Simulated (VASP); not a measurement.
MoH3:

```xyz
8
Lattice="4.2738 0.0000 0.0000 -1.1972 4.3746 0.0000 -1.7137 -0.5768 4.5221" Properties=species:S:1:pos:R:3 pbc="T T T"
H    -0.3537   -0.1775    1.7762
H     1.7166    3.9753    2.7459
H    -0.4141    0.1130    2.6711
H     1.7770    3.6848    1.8510
H    -1.4555    1.8989    2.2611
H     1.5383    2.1873    0.0000
Mo   -0.5986    2.1873    0.0000
Mo    0.6815    1.8989    2.2611
```

The cell was generated, and may not be a known phase.

| Quantity | Value |
| --- | --- |
| Program | VASP 6.6.1 |
| Task | relaxation of cell and atoms |
| Functional | PBE |
| Potentials or basis | VASP PAW PBE potentials, release 64 (H, Mo_sv) |
| Cutoff | 500 eV |
| k mesh | 3 × 3 × 3 |
| Occupations | gaussian, width 0.15 eV |
| Spin | no spin polarisation |

At the start: pressure -14.9 GPa; volume 10.57 Å³/atom.

Problem. Where does the relaxation end?

Solution. Over 30 steps the energy falls by 638.1 meV/atom and the volume is 8.83 Å³/atom (-16.4 %); space group P-1 (No. 2, to 0.1 Å) before and after.

The path:
| step | energy change (eV) | largest force (eV/Å) | pressure (GPa) | volume (Å³) |
| --- | --- | --- | --- | --- |
| 1 | 0.0000 | 3.2060 | -14.88 | 84.55 |
| 2 | -2.3724 | 2.1957 | -9.22 | 73.09 |
| 3 | -3.0449 | 1.6081 | 9.58 | 62.34 |
| 4 | -3.0977 | 1.5772 | 3.46 | 64.74 |
| 5 | -3.6753 | 0.9290 | 1.47 | 64.95 |
| 6 | -4.0765 | 1.0263 | -0.35 | 65.02 |
| 7 | -4.5392 | 0.8016 | -0.92 | 64.78 |
| 8 | -4.7237 | 0.7063 | 0.33 | 64.23 |
| 9 | -4.7319 | 0.7008 | 1.68 | 63.84 |
| 10 | -4.7367 | 0.6997 | 1.19 | 63.97 |
| 11 | -4.8702 | 0.3237 | 0.18 | 64.96 |
| 12 | -4.8771 | 0.3432 | -0.04 | 65.22 |
| 13 | -4.9394 | 0.2500 | 1.24 | 65.53 |
| 14 | -4.9608 | 0.5192 | 2.55 | 65.80 |
| 15 | -4.9911 | 0.3947 | 1.44 | 66.51 |
| 16 | -5.0185 | 0.2598 | -1.19 | 68.22 |
| 17 | -5.0189 | 0.2472 | -0.89 | 68.02 |
| 18 | -5.0298 | 0.2214 | -0.57 | 67.94 |
| 19 | -5.0421 | 0.2242 | 0.33 | 67.71 |
| 20 | -5.0495 | 0.1639 | 0.10 | 67.82 |
| 21 | -5.0557 | 0.2897 | -0.35 | 68.05 |
| 22 | -5.0614 | 0.1980 | 0.08 | 68.02 |
| 23 | -5.0651 | 0.1361 | 0.81 | 67.97 |
| 24 | -5.0721 | 0.1152 | 0.60 | 68.31 |
| 25 | -5.0880 | 0.0855 | -0.02 | 69.32 |
| 26 | -5.0954 | 0.1653 | -1.26 | 71.37 |
| 27 | -5.0967 | 0.1128 | -0.89 | 70.77 |
| 28 | -5.1010 | 0.1726 | 0.49 | 70.56 |
| 29 | -5.1016 | 0.1209 | 0.14 | 70.61 |
| 30 | -5.1048 | 0.0648 | 0.11 | 70.64 |

Final structure:
```
H Mo
1.0
     3.51134   -0.20478    0.58719
    -1.24756    5.03169   -0.44556
    -0.73453   -0.96287    3.98214
H Mo
6 2
Direct
  0.30457 0.08857 0.30832
  0.69543 0.91143 0.69168
  0.30132 0.12761 0.51980
  0.69868 0.87239 0.48020
  0.00000 0.50000 0.50000
  0.50000 0.50000 0.00000
  0.00000 0.50000 0.00000
  0.50000 0.50000 0.50000
```

Caveat: the k points lie up to 0.62 Å⁻¹ apart in the final cell, too coarse for converged energies and pressures of a metal; the volume moved by over 15 % at a fixed basis, so the end points are rough; the relaxation stopped at a loose force limit of 0.08 eV/Å, so its end isn't a converged minimum.

The PBE cell relaxation behind this (8 atoms in its input) took 12 min of wall time on one MPI rank of Intel Xeon (Emerald Rapids). The command was `mpirun -np 1 vasp_std > vasp.out`. The host was shared with other jobs, which can slow a run.
